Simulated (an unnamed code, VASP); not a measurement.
# Two plane-wave programs on TaN

INCAR

```
PREC = Accurate ; ENCUT = 700
EDIFF = 1E-6 ; ISMEAR = 0
SIGMA = 0.15 ; LREAL = False
LASPH = True ; NELM = 120
ALGO = Normal ; ISIF = 2
LWAVE = False ; LCHARG = False
GGA = PE ; NBANDS = 16
GGA_COMPAT = False
```

The input KPOINTS:

```
Automatic mesh
0
Gamma
  20 20 20
```

File POSCAR:

```
TaN
1.0
   -0.2602739138      2.0859452611      2.0859452611
    2.0859452611     -0.2602739138      2.0859452611
    2.0859452611      2.0859452611     -0.2602739138
Ta N
1 1
Direct
    0.5000000000      0.5000000000      0.5000000000
    0.0000000000      0.0000000000      0.0000000000
```

Input for the unnamed code:

```yaml
crystal:
  lattice:
    - [-0.2602739138, 2.0859452611, 2.0859452611]
    - [2.0859452611, -0.2602739138, 2.0859452611]
    - [2.0859452611, 2.0859452611, -0.2602739138]
  atoms:
    - { symbol: Ta, position: [0.5, 0.5, 0.5] }
    - { symbol: "N", position: [0.0, 0.0, 0.0] }
basis:
  ecutwfc: 520.0
kpoints:
  mp_grid: { grid: [20, 20, 20] }
hamiltonian:
  xc: pbe
  pseudopotentials: { kind: paw, paw: { folder: soft_1 } }
scf:
  occupations: { method: gaussian, width: 0.15 }
output:
  forces: true
  stress: true
  eigenvalues: true
```

Alike in both runs: task single point; functional PBE; k mesh 20 × 20 × 20; occupations gaussian, width 0.15 eV; no spin polarisation.

```csv
,VASP,unnamed code
version,VASP 6.6.1,unnamed code
potentials or method,"VASP PAW PBE potentials, release 64 (Ta_sv_GW, N)","scalar-relativistic, plane waves, PAW"
plane-wave cutoff (eV),700,520
valence electrons in the cell,18,18
```

|  | VASP | unnamed code | unnamed code less VASP |
| --- | --- | --- | --- |
| gap on the k mesh at the Fermi level (eV) | none | none | - |
| pressure (GPa) | 1.1 | 1.0 | -0.10 |
| traceless stress, the component that is largest in VASP (GPa) | 10.43 | 10.51 | +0.074 |

A gap of «none» marks a metal or a gap that the smearing closes.

Neither program's run includes spin-orbit coupling.

Time and hardware:

|  | unnamed code | VASP |
| --- | --- | --- |
| wall time | 24 s | not given |
| run on | 1 thread | 1 core |
| processor | Arm Neoverse N1 | Intel Xeon Platinum 8259CL (Skylake/Cascade Lake) |
| launch command | `dft run input.yaml --threads 1 --pin off --max-ram 2048MiB --backend cpu --events-out ev --progress --plain --runs-dir out` | `mpirun -np 1 vasp_std > vasp.out` |

Each time is that of a single run on a shared host, so it is rough. A time includes anything else that the run computed. The unnamed code was a development build. These times show the scale of the cost.
